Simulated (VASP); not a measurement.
Set up this calculation in VASP 6.6.1, as the native input.

```
Task                   : single point
Functional             : PBE
Potentials or basis    : VASP PAW PBE potentials, release 64 (Be, Cd, O)
Cutoff                 : 600 eV
k mesh                 : 4 × 4 × 4
Occupations            : gaussian, width 0.15 eV
Spin                   : no spin polarisation
Dipole correction      : no
Further INCAR settings : ALGO = Normal; EDIFF = 1e-06; NBANDS = 36
```

The structure of BeCdO2 lies in POSCAR:

```
BeCdO2
1.0
   -2.4055346809      2.4088419718      3.7582474127
    2.4055346809     -2.4088419718      3.7582474127
    2.4055346809      2.4088419718     -3.7582474127
Be Cd O
2 2 4
Direct
    0.3750713220      0.1250713220      0.2500000000
    0.6249286780      0.8749286780      0.7500000000
    0.1250016495      0.3750016495      0.7500000000
    0.8749983505      0.6249983505      0.2500000000
    0.1702874927      0.9202874927      0.2500000000
    0.5798299825      0.3298299825      0.2500000000
    0.4201700175      0.6701700175      0.7500000000
    0.8297125073      0.0797125073      0.7500000000
```

The cell was generated, and may not be a known phase.

The input as run:

INCAR

```
  PREC = Accurate
  ENCUT = 600
  EDIFF = 1E-6
  ISMEAR = 0
  SIGMA = 0.15
  LREAL = False
  LASPH = True
  NELM = 120
  ALGO = Normal
  ISIF = 2
  LWAVE = False
  LCHARG = False
  GGA = PE
  NBANDS = 36
  GGA_COMPAT = False
```

KPOINTS

```
Automatic mesh
0
Gamma
  4 4 4
```

Potentials or basis: VASP PAW PBE potentials, release 64 (Be, Cd, O).

Launch:

```sh
$ cat potpaw_PBE.64/Be/POTCAR potpaw_PBE.64/Cd/POTCAR potpaw_PBE.64/O/POTCAR > POTCAR
$ mpirun -np 1 vasp_std > vasp.out
```

It gave:

```
Pressure               : 1.2 GPa
Largest force          : 0.082 eV/Å
Band gap on the k mesh : 1.24 eV (least direct gap 1.27 eV)
```

Run time: 100 s on 1 thread of Intel Xeon 8481C (shared host), peak memory 0.28 GiB.
